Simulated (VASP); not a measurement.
# Ba (Fd-3m) in VASP: single point with PBE

Aim: the single point of Ba with PBE.

Program: VASP 6.6.1. These are calculated values, not measurements. Logs are shortened: lines on timing, memory, paths and dates and some standing lists are left out, and cuts for length are marked.

**1. The cell of the first run**

It takes space group Fd-3m (No. 227, cubic). Conventional cell: a = 7.413 Å, b = 7.413 Å, c = 7.413 Å, α = 90.00°, β = 90.00°, γ = 90.00°. Ba (site symmetry -43m) has 4 Ba at 3.21 Å within 4.2 Å.

This isn't the form of Ba at room conditions, which is bcc.

**2. Single point, PBE (50.92 Å³/atom)**

INCAR reads:

```
PREC = Accurate ; ENCUT = 500
EDIFF = 1E-6 ; ISMEAR = -1
SIGMA = 0.05 ; LREAL = False
LASPH = True ; NELM = 120
ALGO = Normal ; ISIF = 2
LWAVE = False ; LCHARG = False
GGA = PE ; NBANDS = 17
GGA_COMPAT = False
```

KPOINTS reads:

```
Automatic mesh
0
Gamma
  9 9 9
```

POSCAR reads:

```
Ba
1.0
    0.0000000000      3.7065965252      3.7065965252
    3.7065965252      0.0000000000      3.7065965252
    3.7065965252      3.7065965252      0.0000000000
Ba
2
Direct
   -0.1250000000     -0.1250000000     -0.1250000000
    0.1250000000      0.1250000000      0.1250000000
```

Potentials or basis: VASP PAW PBE potentials, release 64 (Ba_sv).

Run with:

```sh
> cat potpaw_PBE.64/Ba_sv/POTCAR > POTCAR
> mpirun -np 1 vasp_std > vasp.out
```

OUTCAR:

```text
PREC = Accurate
   ENCUT = 500
   EDIFF = 1E-6
   ISMEAR = -1
   LREAL = False
   LASPH = True
   NELM = 120
   ISIF = 2
   GGA = PE

 ion  position               nearest neighbor table
   1  0.875  0.875  0.875-   2 3.21   2 3.21   2 3.21   2 3.21
   2  0.125  0.125  0.125-   1 3.21   1 3.21   1 3.21   1 3.21

  LATTYP: Found a face centered cubic cell.
 ALAT       =     7.4131930504

  Lattice vectors:

 A1 = (   0.0000000000,   3.7065965252,   3.7065965252)
 A2 = (   3.7065965252,   0.0000000000,   3.7065965252)
 A3 = (   3.7065965252,   3.7065965252,   0.0000000000)

Analysis of symmetry for initial positions (statically):
=====================================================================
 Subroutine PRICEL returns:
 Original cell was already a primitive cell.

 Routine SETGRP: Setting up the symmetry group for a
 face centered cubic supercell.

 Subroutine GETGRP returns: Found 48 space group operations
 (whereof 12 operations were pure point group operations)
 out of a pool of 48 trial point group operations.

The static configuration has the point symmetry D_3d.
 The point group associated with its full space group is O_h .

Analysis of symmetry for dynamics (positions and initial velocities):
=====================================================================
 Subroutine PRICEL returns:
 Original cell was already a primitive cell.

 Routine SETGRP: Setting up the symmetry group for a
 face centered cubic supercell.

 Subroutine GETGRP returns: Found 48 space group operations
 (whereof 12 operations were pure point group operations)
 out of a pool of 48 trial point group operations.

The dynamic configuration has the point symmetry D_3d.
 The point group associated with its full space group is O_h .

 Subroutine INISYM returns: Found 48 space group operations
 (whereof 12 operations are pure point group operations),
 and found     1 'primitive' translations

----------------------------------------------------------------------------------------

                                     Primitive cell

  volume of cell :     101.8488

  direct lattice vectors                    reciprocal lattice vectors
     0.000000000  3.706596525  3.706596525    -0.134894639  0.134894639  0.134894639
     3.706596525  0.000000000  3.706596525     0.134894639 -0.134894639  0.134894639
     3.706596525  3.706596525  0.000000000     0.134894639  0.134894639 -0.134894639

  length of vectors
     5.241919076  5.241919076  5.241919076     0.233644368  0.233644368  0.233644368

  position of ions in fractional coordinates (direct lattice)
     0.875000000  0.875000000  0.875000000
     0.125000000  0.125000000  0.125000000

  ion indices of the primitive-cell ions
   primitive index   ion index
                 1           1
                 2           2

----------------------------------------------------------------------------------------

 KPOINTS: Automatic mesh

Automatic generation of k-mesh.
 Grid dimensions read from file:
 generate k-points for:    9    9    9

 Generating k-lattice:

  Cartesian coordinates                     Fractional coordinates (reciprocal lattice)
    -0.014988293  0.014988293  0.014988293     0.111111111  0.000000000  0.000000000
     0.014988293 -0.014988293  0.014988293     0.000000000  0.111111111  0.000000000
     0.014988293  0.014988293 -0.014988293     0.000000000  0.000000000  0.111111111

  Length of vectors
     0.025960485  0.025960485  0.025960485

  Shift w.r.t. Gamma in fractional coordinates (k-lattice)
     0.000000000  0.000000000  0.000000000

 Subroutine IBZKPT returns following result:
 ===========================================

 Found     35 irreducible k-points:

 Following reciprocal coordinates:
            Coordinates               Weight
  0.000000  0.000000  0.000000      1.000000
  0.111111  0.000000  0.000000      8.000000
  0.222222  0.000000  0.000000      8.000000
  0.333333  0.000000  0.000000      8.000000
  0.444444  0.000000  0.000000      8.000000
  0.111111  0.111111  0.000000      6.000000
[... 16 lines left out ...]
 -0.333333  0.333333  0.000000     12.000000
  0.444444  0.444444  0.000000      6.000000
 [... further k-points ...]
   k-points           NKPTS =     35   k-points in BZ     NKDIM =     35   number of bands    NBANDS=     17
   number of dos      NEDOS =    301   number of ions     NIONS =      2
   total plane-waves  NPLWV =  64000
   dimension x,y,z NGX =    40 NGY =   40 NGZ =   40
   dimension x,y,z NGXF=    80 NGYF=   80 NGZF=   80
   ions per type =               2
   NGX,Y,Z   is equivalent  to a cutoff of  12.69, 12.69, 12.69 a.u.
   NGXF,Y,Z  is equivalent  to a cutoff of  25.37, 25.37, 25.37 a.u.
 SYSTEM =  unknown system
   PREC   = accura    normal or accurate (medium, high low for compatibility)
   ISTART =      0    job   : 0-new  1-cont  2-samecut
   ICHARG =      2    charge: 1-file 2-atom 10-const
   ISPIN  =      1    spin polarized calculation?
   LNONCOLLINEAR =      F non collinear calculations
   LSORBIT =      F    spin-orbit coupling
   LASPH  =      T    aspherical Exc in radial PAW
   ENCUT  =  500.0 eV  36.75 Ry    6.06 a.u.   9.56  9.56  9.56*2*pi/ulx,y,z
   NELM   =    120;   NELMIN=  2; NELMDL= -5     # of ELM steps
   EDIFF  = 0.1E-05   stopping-criterion for ELM
   LREAL  =      F    real-space projection
   EDIFFG = 0.1E-04   stopping-criterion for IOM
   NSW    =      0    number of steps for IOM
   IBRION =     -1    ionic relax: 0-MD 1-quasi-New 2-CG
   NFREE  =      0    steps in history (QN), initial steepest desc. (CG)
   ISIF   =      2    stress and relaxation
   ISYM   =      2    0-nonsym 1-usesym 2-fastsym
   POTIM  = 0.5000    time-step for ionic-motion
   TEBEG  =    0.0;   TEEND  =   0.0 temperature during run
   PSTRESS=    0.0 pullay stress
   NELECT =      20.0000    total number of electrons
   NUPDOWN=      -1.0000    fix difference up-down
   EMIN   =  10.00;   EMAX   =-10.00  energy-range for DOS
   EFERMI =   0.00;   METHOD = LEGACY
   ISMEAR =    -1;   SIGMA  =   0.05  broadening in eV -4-tet -1-fermi 0-gaus
   EFERMI_NEDOS =   21; number of points for ismear=-14 and -15
   IALGO  =     38    algorithm
   IMIX   =      4    mixing-type and parameters
     AMIX     =   0.40;   BMIX     =  1.00
     AMIX_MAG =   1.60;   BMIX_MAG =  1.00
  volume/ion in A,a.u.               =      50.92       343.65
  Fermi-wavevector in a.u.,A,eV,Ry     =   0.951553  1.798174 12.319430  0.905453
  Thomas-Fermi vector in A             =   2.080033
   LORBIT       =      0    0 simple, 1 ext, 2 COOP (PROOUT), +10 PAW based schemes
   GGA     = PE    functional components
   LHFCALC =     F    Hartree Fock is set to
   AEXX    =    0.0000 exact exchange contribution
   IVDW    =     0    specifies the selected vdW correction
   LEPSILON=     F    determine dielectric tensor
   LRPA    =     F    only Hartree local field effects (RPA)
 non-spin polarized calculation
  energy-cutoff  :      500.00
  volume of cell :      101.85
 maximum number of plane-waves:      2637
 NGX is ok and might be reduce to    40

 number of electron      20.0000001 magnetization

 Free energy of the ion-electron system (eV)
  ---------------------------------------------------
  ext. energy  EPLUGINS =         0.00000000
  ---------------------------------------------------
  free energy    TOTEN  =        -1.76850294 eV

  energy without entropy =       -1.75353111  energy(sigma->0) =       -1.76101703

 E-fermi :   2.0574     XC(G=0):  -7.9893

 val. band max:        2.0290250557   @ k =   0.2222   0.0000   0.0000
 cond. band min:       2.0888176588   @ k =   0.3333   0.0000   0.0000
 fundamental gap:      0.0597926031
 Fermi energy:         2.0573815284

 k-point     1 :       0.0000    0.0000    0.0000
  band No.  band energies     occupation
      1     -27.3409      2.00000
      2     -26.3807      2.00000
      3     -12.9176      2.00000
      4     -12.9176      2.00000
      5     -12.9176      2.00000
      6     -11.4721      2.00000
[... 9 lines left out ...]
     16       5.4128      0.00000
     17       5.4128      0.00000

 k-point     2 :       0.1111    0.0000    0.0000
  band No.  band energies     occupation
      1     -27.3211      2.00000
      2     -26.4043      2.00000
      3     -12.9427      2.00000
      4     -12.9427      2.00000
      5     -12.9205      2.00000
      6     -11.4615      2.00000
[... 9 lines left out ...]
     16       5.3288      0.00000
     17       5.3288      0.00000

 k-point     3 :       0.2222    0.0000    0.0000
  band No.  band energies     occupation
      1     -27.2659      2.00000
      2     -26.4693      2.00000
      3     -13.0018      2.00000
      4     -13.0018      2.00000
      5     -12.9309      2.00000
      6     -11.4295      2.00000
[... 9 lines left out ...]
     16       5.3314      0.00000
     17       5.3314      0.00000

 k-point     4 :       0.3333    0.0000    0.0000
  band No.  band energies     occupation
      1     -27.1897      2.00000
      2     -26.5565      2.00000
      3     -13.0628      2.00000
      4     -13.0628      2.00000
      5     -12.9478      2.00000
      6     -11.3843      2.00000
[... 9 lines left out ...]
     16       5.8454      0.00000
     17       5.8454      0.00000

 k-point     5 :       0.4444    0.0000    0.0000
  band No.  band energies     occupation
      1     -27.1262      2.00000
      2     -26.6271      2.00000
      3     -13.0999      2.00000
      4     -13.0999      2.00000
      5     -12.9614      2.00000
      6     -11.3500      2.00000
[... 9 lines left out ...]
     16       6.4913      0.00000
     17       6.4913      0.00000

 k-point     6 :       0.1111    0.1111    0.0000
  band No.  band energies     occupation
      1     -27.3143      2.00000
      2     -26.4124      2.00000
      3     -12.9736      2.00000
      4     -12.9736      2.00000
      5     -12.8708      2.00000
      6     -11.5202      2.00000
[... 9 lines left out ...]
     16       5.3015      0.00000
     17       5.3015      0.00000

 k-point     7 :       0.2222    0.1111    0.0000
  band No.  band energies     occupation
      1     -27.2700      2.00000
      2     -26.4645      2.00000
      3     -13.0372      2.00000
      4     -13.0349      2.00000
      5     -12.8361      2.00000
      6     -11.5458      2.00000
[... 9 lines left out ...]
     16       5.1059      0.00000
     17       5.2942      0.00000

 k-point     8 :       0.3333    0.1111    0.0000
  band No.  band energies     occupation
      1     -27.1984      2.00000
      2     -26.5466      2.00000
      3     -13.1160      2.00000
      4     -13.0944      2.00000
      5     -12.8182      2.00000
      6     -11.5378      2.00000
[... 9 lines left out ...]
     16       5.2404      0.00000
     17       5.7269      0.00000
[... 203 lines left out ...]
      1     -27.1559      2.00000
      2     -26.5943      2.00000
      3     -13.2342      2.00000
      4     -13.0729      2.00000
      5     -12.7484      2.00000
      6     -11.5819      2.00000
[... 9 lines left out ...]
     16       4.7947      0.00000
     17       5.2272      0.00000

 k-point    20 :       0.3333    0.3333    0.0000
  band No.  band energies     occupation
      1     -27.1164      2.00000
      2     -26.6379      2.00000
      3     -13.2161      2.00000
      4     -13.2161      2.00000
      5     -12.5439      2.00000
      6     -11.8468      2.00000
[... 9 lines left out ...]
     16       5.7853      0.00000
     17       5.7853      0.00000

 k-point    21 :       0.4444    0.3333    0.0000
  band No.  band energies     occupation
      1     -27.0393      2.00000
      2     -26.7210      2.00000
      3     -13.2739      2.00000
      4     -13.2490      2.00000
      5     -12.4401      2.00000
      6     -11.9351      2.00000
[... 9 lines left out ...]
     16       5.5874      0.00000
     17       5.9257      0.00000

 k-point    22 :      -0.4444    0.3333    0.0000
  band No.  band energies     occupation
      1     -26.9734      2.00000
      2     -26.7901      2.00000
      3     -13.3295      2.00000
      4     -13.2429      2.00000
      5     -12.3903      2.00000
      6     -11.9539      2.00000
[... 9 lines left out ...]
     16       5.1291      0.00000
     17       5.8963      0.00000

 k-point    23 :      -0.3333    0.3333    0.0000
  band No.  band energies     occupation
      1     -27.0006      2.00000
      2     -26.7618      2.00000
      3     -13.3458      2.00000
      4     -13.2001      2.00000
      5     -12.4808      2.00000
      6     -11.8401      2.00000
[... 9 lines left out ...]
     16       5.1032      0.00000
     17       5.6807      0.00000

 k-point    24 :       0.4444    0.4444    0.0000
  band No.  band energies     occupation
      1     -26.9649      2.00000
      2     -26.7989      2.00000
      3     -13.2854      2.00000
      4     -13.2854      2.00000
      5     -12.3137      2.00000
      6     -12.0741      2.00000
[... 9 lines left out ...]
     16       5.0339      0.00000
     17       6.6699      0.00000

 [... further k-points ...]

------------------------ aborting loop because EDIFF is reached ----------------------------------------

  FORCE on cell =-STRESS in cart. coord.  units (eV):
  Direction    XX          YY          ZZ          XY          YZ          ZX
  --------------------------------------------------------------------------------------
  -------------------------------------------------------------------------------------
  Total        1.2547607      1.2547607      1.2547607      0.0000000     -0.0000000      0.0000000
  in kB       19.7385637     19.7385637     19.7385637      0.0000000     -0.0000000      0.0000000
  external PRESSURE =      19.7385637 kB  Pullay stress =       0.0000000 kB

 VOLUME and BASIS-vectors are now :
 -----------------------------------------------------------------------------
  energy-cutoff  :      500.00
  volume of cell :      101.85
      direct lattice vectors                 reciprocal lattice vectors
     0.000000000  3.706596525  3.706596525    -0.134894639  0.134894639  0.134894639
     3.706596525  0.000000000  3.706596525     0.134894639 -0.134894639  0.134894639
     3.706596525  3.706596525  0.000000000     0.134894639  0.134894639 -0.134894639

 POSITION                                       TOTAL-FORCE (eV/Angst)
 -----------------------------------------------------------------------------------
      6.48654      6.48654      6.48654         0.000000      0.000000      0.000000
      0.92665      0.92665      0.92665        -0.000000     -0.000000     -0.000000
 -----------------------------------------------------------------------------------
    total drift:                                0.000000      0.000000     -0.000000

  FREE ENERGIE OF THE ION-ELECTRON SYSTEM (eV)
  ---------------------------------------------------
  free  energy   TOTEN  =        -1.7685029377 eV

  energy  without entropy=       -1.7535311137  energy(sigma->0) =       -1.76101703
```

Wall time 49 s (1 thread of Intel Xeon (Emerald Rapids), shared host); peak memory 0.25 GiB.

Results:

```
Free energy            : -1.7685 eV
Pressure               : 2.0 GPa
Band gap on the k mesh : zero (bands 10 and 11 overlap by 0.26 eV)
```

Caveat: spin-orbit coupling is left out, which moves the levels of the heavy elements.

The gap in the log of VASP goes by the Fermi energy; the results here count the filled bands.